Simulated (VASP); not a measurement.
Runs of VASP 6.6.1 on KCl. The structure is cubic, space group Pm-3m (No. 221). The conventional cell has a = 3.771 Å, b = 3.771 Å, c = 3.771 Å, α = 90.00°, β = 90.00°, γ = 90.00°. K (site symmetry m-3m) has 8 Cl at 3.27 Å and 6 K at 3.77 Å within 4.3 Å. Within 4.3 Å of Cl (site symmetry m-3m) lie 8 K at 3.27 Å and 6 Cl at 3.77 Å. 

```csv
level,k mesh,smearing,grid for exact exchange (PRECFOCK),share of exact exchange,screening parameter,gap on the mesh (eV),pressure (GPa)
HSE06,4 × 4 × 4,gaussian 0.2 eV,Normal,0.25,0.2079 1/Å,6.36,0.7
PBE-based screened hybrid with 50 % exact exchange,4 × 4 × 4,gaussian 0.01 eV,Normal,0.5,0.5 1/Å,6.45,(c)
PBE,6 × 6 × 6,methfessel-paxton 0.001 eV,-,-,-,5.03,1.1
PBE,6 × 6 × 6,methfessel-paxton 0.05 eV,-,-,-,5.03,1.1
PBE-based screened hybrid with 20 % exact exchange,4 × 4 × 4,gaussian 0.01 eV,Normal,0.2,0.3 1/Å,5.90,(a)
PBE-based screened hybrid with 30 % exact exchange,4 × 4 × 4,gaussian 0.01 eV,Normal,0.3,0.5 1/Å,5.88,0.7
PBE,6 × 6 × 6,gaussian 0.01 eV,-,-,-,5.03,1.1
PBE-based screened hybrid with 15 % exact exchange,4 × 4 × 4,gaussian 0.01 eV,Normal,0.15,0.3 1/Å,5.68,(b)
```

Alike in all rows: task single point; potentials or basis VASP PAW PBE potentials, release 64 (K_sv, Cl); no spin polarisation; cell as given; cutoff (eV) 520.

**Question.** Estimate the missing entries.

**Answer.** (a) 0.8; (b) 0.9; (c) 0.3.

Caveats: the structure was generated, so it needn't be the stable form of KCl; the PAW data sets were made with another functional, which shifts forces and pressure a little (at least some runs).

A k mesh can miss the band edges.

Timing: 8 timed runs behind this (inputs of 2 atoms) needed 13 s to 9.1 min of wall time each (median 5.7 min), on one MPI rank of Intel Xeon Platinum 8259CL (Skylake/Cascade Lake). For example: PBE single point (3 runs), 13 to 14 s each; HSE06 single point, 9.1 min. Launch command: `mpirun -np 1 vasp_std > vasp.out`. This isn't a like-for-like benchmark. The hosts were shared with other jobs, which can slow a run.
